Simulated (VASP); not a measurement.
Wanted: the native input for a VASP 6.6.1 run.

| Item | Value |
| --- | --- |
| Task | single point |
| Functional | r2SCAN |
| Potentials or basis | VASP PAW PBE potentials, release 64 (Au, V_sv) |
| Cutoff | 520 eV |
| k mesh | 11 × 11 × 11 |
| Occupations | fermi-dirac, width 0.05 eV |
| Spin | collinear spin, ferromagnetic start |
| Starting moments | [0.0, 2.0] μB |
| Dipole correction | no |
| Further INCAR settings | ALGO = Normal; EDIFF = 1e-06; NBANDS = 23 |

The system is VAu.

```
Au V
1.0
     1.45576    0.84048    4.45383
    -1.45576    0.84048    4.45383
     0.00000   -1.68096    4.45383
Au V
1 1
Direct
  0.00000 0.00000 0.00000
  0.50000 0.50000 0.50000
```

The input as run:

POSCAR

```
VAu
1.0
    1.4557552660      0.8404806947      4.4538293919
   -1.4557552660      0.8404806947      4.4538293919
    0.0000000000     -1.6809613894      4.4538293919
Au V
1 1
Direct
    0.0000000000      0.0000000000      0.0000000000
    0.5000000000      0.5000000000      0.5000000000
```

INCAR.step1

```
  ALGO = Normal
  EDIFF = 1E-4
  ENCUT = 520
  GGA = PE
  ISMEAR = -1
  ISPIN = 2
  LASPH = True
  LCHARG = False
  LMAXMIX = 4
  LREAL = False
  LWAVE = True
  MAGMOM = 0 2
  NBANDS = 23
  NELM = 150
  PREC = Accurate
  SIGMA = 0.05
```

INCAR.step2

```
  ALGO = Normal
  EDIFF = 1E-6
  ENCUT = 520
  ISIF = 2
  ISMEAR = -1
  ISPIN = 2
  ISTART = 1
  LASPH = True
  LCHARG = True
  LELF = True
  LMAXMIX = 4
  LMIXTAU = True
  LORBIT = 11
  LREAL = False
  LVHAR = True
  LWAVE = False
  MAGMOM = 0 2
  METAGGA = R2SCAN
  NBANDS = 23
  NELM = 150
  PREC = Accurate
  SIGMA = 0.05
```

KPOINTS

```
k-points
0
Gamma
  11 11 11
```

Potentials or basis: VASP PAW PBE potentials, release 64 (Au, V_sv).

Run with:

```bash
$ cat potpaw_PBE.64/Au/POTCAR potpaw_PBE.64/V_sv/POTCAR > POTCAR
$ cp INCAR.step1 INCAR
$ mpirun -np 1 vasp_std > vasp.out
$ cp INCAR.step2 INCAR
$ mpirun -np 1 vasp_std > vasp.out
```

Results of the run:

```yaml
Pressure: -8.2 GPa
Band_gap_on_the_k_mesh: zero (filled and empty bands overlap)
Net_moment: 0.00 μB per cell
Valence_electrons_inside_the_program's_atomic_spheres: Au 9.77; V 11.30
```

Caveat: the stress differs along the axes, from -12 to -0 GPa; the moments typed at the start vanished in this run; the PAW data sets were made with another functional, which shifts forces and pressure a little; spin-orbit coupling is left out, which moves the levels of the heavy elements.

It took 11 min on 1 thread of Intel(R) Xeon(R) 6975P-C (Granite Rapids), with other jobs on the host, peak memory 0.38 GiB.
